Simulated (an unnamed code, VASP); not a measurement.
AlSi40H33C3O8: VASP beside the unnamed code

```
CELL_PARAMETERS angstrom
7.68059 7.68059 0.00000
-7.68059 7.68059 0.00000
0.00000 0.00000 24.06990
ATOMIC_POSITIONS crystal
Si 0.69992 0.29170 0.36019
Si 0.79617 0.71024 0.35536
Si 0.04243 0.95206 0.35914
Si 0.29934 0.19636 0.36270
Si 0.95527 0.55757 0.35530
Si 0.19864 0.79219 0.36217
Si 0.46130 0.04238 0.36034
Si 0.54786 0.45269 0.36063
Si 0.87314 0.37714 0.31474
Si 0.88021 0.87410 0.30580
Si 0.13065 0.11957 0.31160
Si 0.37707 0.36917 0.31316
Si 0.12278 0.63328 0.30553
Si 0.36996 0.87585 0.31377
Si 0.61989 0.12948 0.30727
Si 0.62690 0.62109 0.31079
Si 0.00158 0.25003 0.25878
Si 0.99947 0.75110 0.24667
Si 0.25117 0.99759 0.25187
Si 0.49704 0.25242 0.25005
Si 0.25123 0.49748 0.25715
Si 0.49791 0.75020 0.25788
Si 0.74923 0.00212 0.25482
Si 0.75210 0.49859 0.25233
Si 0.87653 0.12701 0.19907
Si 0.87339 0.62324 0.19498
Si 0.12704 0.87675 0.19468
Si 0.37398 0.12419 0.19584
Si 0.12475 0.37441 0.19947
Si 0.37496 0.62431 0.19939
Si 0.62376 0.87414 0.19911
Si 0.62541 0.37571 0.19599
Si 0.75000 0.25000 0.14163
Si 0.75000 0.75000 0.14163
Si 0.00000 0.00000 0.14163
Si 0.25000 0.25000 0.14163
Si 0.00000 0.50000 0.14163
Si 0.25000 0.75000 0.14163
Si 0.50000 0.00000 0.14163
Si 0.50000 0.50000 0.14163
H 0.82663 0.32663 0.10386
H 0.67337 0.17337 0.10386
H 0.82663 0.82663 0.10386
H 0.67337 0.67337 0.10386
H 0.07663 0.07663 0.10386
H 0.92337 0.92337 0.10386
H 0.32663 0.32663 0.10386
H 0.17337 0.17337 0.10386
H 0.07663 0.57663 0.10386
H 0.92337 0.42337 0.10386
H 0.32663 0.82663 0.10386
H 0.17337 0.67337 0.10386
H 0.57663 0.07663 0.10386
H 0.42337 0.92337 0.10386
H 0.57663 0.57663 0.10386
H 0.42337 0.42337 0.10386
H 0.67729 0.31390 0.45173
H 0.82046 0.81756 0.43587
H 0.04093 0.00036 0.45136
H 0.25825 0.29370 0.44500
H 0.91464 0.62399 0.44153
H 0.42118 0.72150 0.46221
H 0.56701 0.06798 0.43939
H 0.50937 0.55067 0.44405
H 0.12596 0.74457 0.56166
H 0.99365 0.78257 0.52283
H 0.00182 0.63962 0.55820
H 0.30979 0.47595 0.49335
H 0.16331 0.40350 0.48455
H 0.25008 0.45619 0.42511
H 0.48335 0.66080 0.52605
H 0.48329 0.82256 0.51209
H 0.58539 0.72506 0.47474
O 0.71056 0.24995 0.42759
O 0.78915 0.73665 0.42530
O 0.98277 0.97310 0.42327
O 0.26761 0.21023 0.43006
O 0.98545 0.57506 0.42716
O 0.20964 0.74244 0.42582
O 0.51138 0.00633 0.42409
O 0.53641 0.47137 0.42974
Al 0.13308 0.63220 0.46785
C 0.05567 0.70601 0.53367
C 0.22491 0.47593 0.46866
C 0.49377 0.73104 0.49365
```

Alike in both runs: task single point; functional PBE; dispersion D3(BJ); k mesh 1 × 1 × 1; occupations gaussian, width 0.4 eV; no spin polarisation.

|  | VASP | unnamed code |
| --- | --- | --- |
| version | VASP 6.6.1 | unnamed code |
| potentials or method | VASP PAW PBE potentials, release 64 (Si, H, O, Al, C) | scalar-relativistic, plane waves, PAW |
| plane-wave cutoff (eV) | 520 | 420 |
| valence electrons in the cell | 256 | 256 |

VASP gave:

| Item | Value |
| --- | --- |
| rms of the force components (eV/Å) | 0.087 |

**Question.** Which values does the unnamed code return?

**Answer.** rms of the force components (eV/Å): 0.082.

The k mesh is coarse, so the values compare programs but aren't converged.

How long it took:

- unnamed code: 13 s of wall time on 1 NVIDIA H100 GPU, with 4 threads of an AMD EPYC 7R13 (Zen 3).

Each run was timed once on a host shared with other jobs, which can slow it. A run may also have computed things that aren't shown. The unnamed code was a development build.
